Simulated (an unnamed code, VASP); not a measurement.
One calculation of Si2W, two programs

```xyz
3
Lattice="-1.6015 1.6015 3.9074 1.6015 -1.6015 3.9074 1.6015 1.6015 -3.9074" Properties=species:S:1:pos:R:3 pbc="T T T"
Si    0.0000    0.0000    2.6146
Si    0.0000    0.0000    5.2002
W     0.0000    0.0000    0.0000
```

Alike in both runs: functional PBEsol; k mesh 14 × 14 × 14; occupations gaussian, width 0.05 eV; no spin polarisation.

The unnamed code relaxed the structure, and its values are those at the end. VASP's run is a single point on that final structure, the one shown.

|  | VASP | unnamed code |
| --- | --- | --- |
| version | VASP 6.6.1 | unnamed code |
| potentials or method | VASP PAW PBE potentials, release 64 (Si, W_sv) | scalar-relativistic, plane waves, PAW |
| plane-wave cutoff (eV) | 520 | 420 |
| valence electrons in the cell | 22 | 22 |

```tsv
	VASP	unnamed code	unnamed code less VASP
gap on the k mesh at the Fermi level (eV)	none	none	-
pressure (GPa)	0.3	0.0	-0.32
```

VASP's potentials were made for PBE, not for PBEsol. A gap of «none» marks a metal or a gap that the smearing closes.

Neither program's run includes spin-orbit coupling.

Run times:

- unnamed code: 20 s of wall time on 8 threads of an Intel Xeon at 2.5 GHz (Skylake/Cascade Lake), started by `dft run input.yaml --threads 8 --pin off --max-ram 15360MiB --backend cpu --events-out ev --progress --plain --runs-dir out`.

Each time is that of a single run on a host shared with other jobs, which can slow it. The unnamed code's time covers its whole relaxation, of 5 steps. The unnamed code was a development build.
